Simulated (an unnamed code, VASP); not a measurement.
## MnO2 in VASP and in the unnamed code

Contents of POSCAR:

```
MnO2
1.0
    4.3981384358      0.0000000000      0.0000000000
    0.0000000000      4.3981384358      0.0000000000
    0.0000000000      0.0000000000      2.8632217649
Mn O
2 4
Direct
    0.0000000000      0.0000000000      0.0000000000
    0.5000000000      0.5000000000      0.5000000000
    0.3051202849      0.3051202849      0.0000000000
    0.1948797151      0.8051202849      0.5000000000
    0.6948797151      0.6948797151      0.0000000000
    0.8051202849      0.1948797151      0.5000000000
```

The input INCAR.step1:

```
SYSTEM = MnO2
PREC = Accurate
ENCUT = 520
ISMEAR = 0
SIGMA = 0.05
LREAL = .False.
LASPH = .True.
NELM = 150
ISPIN = 2
MAGMOM = 3 -3 0 0 0 0
LMAXMIX = 4
NBANDS = 38
GGA = PE
ALGO = Normal
EDIFF = 1E-4
LWAVE = .True.
LCHARG = .False.
```

The input INCAR.step2:

```
SYSTEM = MnO2
PREC = Accurate
ENCUT = 520
EDIFF = 1E-6
ISMEAR = 0
SIGMA = 0.05
LREAL = .False.
LASPH = .True.
NELM = 150
ALGO = Normal
ISIF = 2
LWAVE = .False.
LCHARG = .False.
ISPIN = 2
MAGMOM = 3 -3 0 0 0 0
LORBIT = 11
LMAXMIX = 4
METAGGA = R2SCAN
LMIXTAU = .True.
NBANDS = 38
ISTART = 1
```

The input KPOINTS:

```
regular mesh
0
Gamma
  6 6 10
  0 0 0
```

Input for the unnamed code:

```yaml
crystal:
  lattice:
    - [4.3981384358, 0.0, 0.0]
    - [0.0, 4.3981384358, 0.0]
    - [0.0, 0.0, 2.8632217649]
  atoms:
    - { symbol: Mn, position: [0.0, 0.0, 0.0], spin: 3.0 }
    - { symbol: Mn, position: [0.5, 0.5, 0.5], spin: -3.0 }
    - { symbol: O, position: [0.3051202849, 0.3051202849, 0.0] }
    - { symbol: O, position: [0.1948797151, 0.8051202849, 0.5] }
    - { symbol: O, position: [0.6948797151, 0.6948797151, 0.0] }
    - { symbol: O, position: [0.8051202849, 0.1948797151, 0.5] }
basis:
  ecutwfc: 500
  ecutrho_ratio: 4
kpoints:
  mp_grid: { grid: [6, 6, 10] }
hamiltonian:
  xc: r2scan
scf:
  occupations: { method: gaussian, width: 0.05 }
  lower_state_search: "off"
output:
  forces: true
  stress: true
  eigenvalues: true
  populations: true
magnetization:
  spin_polarized: true
```

Alike in both runs: task single point; functional r2SCAN; k mesh 6 × 6 × 10; occupations gaussian, width 0.05 eV; collinear spin.

```csv
,VASP,unnamed code
version,VASP 6.6.1,unnamed code
potentials or method,"VASP PAW PBE potentials, release 64 (Mn_pv, O)","scalar-relativistic, plane waves, PAW"
plane-wave cutoff (eV),520,500
valence electrons in the cell,50,54
```

VASP gave:

* gap on the k mesh at the Fermi level (eV): 0.32
* least direct gap on the mesh (eV): 0.32
* pressure (GPa): -0.7
* traceless stress, the component that is largest in VASP (GPa): 0.86
* rms of the force components (eV/Å): 0.037
* net moment per atom (μB): 0.00
* size of the moment on the site where the two differ most (μB): 2.71

Which values does the unnamed code return?

gap on the k mesh at the Fermi level (eV): 0.38; least direct gap on the mesh (eV): 0.38; pressure (GPa): -1.8; traceless stress, the component that is largest in VASP (GPa): 0.49; rms of the force components (eV/Å): 0.022; net moment per atom (μB): 0.00; size of the moment on the site where the two differ most (μB): 2.40.

VASP's potentials were made for PBE, not for r2SCAN. Site moments also hang on the region over which each program counts them. Atom by atom the forces differ by 0.015 eV/Å (rms over components). VASP's potentials hold 50 valence electrons a cell and the unnamed code's 54, so a difference there can come from the potentials and not from the codes. The unnamed code's warnings: stability check not made.

How long it took:

- unnamed code: 60 s of wall time on 2 threads of an Intel Xeon Platinum 8259CL (Skylake/Cascade Lake), started by `dft run input.yaml --threads 2 --pin off --max-ram 5120MiB --backend cpu --events-out ev --progress --plain --runs-dir out`.

Each time is that of a single run on a shared host, so it is rough. A time includes anything else that the run computed. The unnamed code was a development build. These times show the scale of the cost.
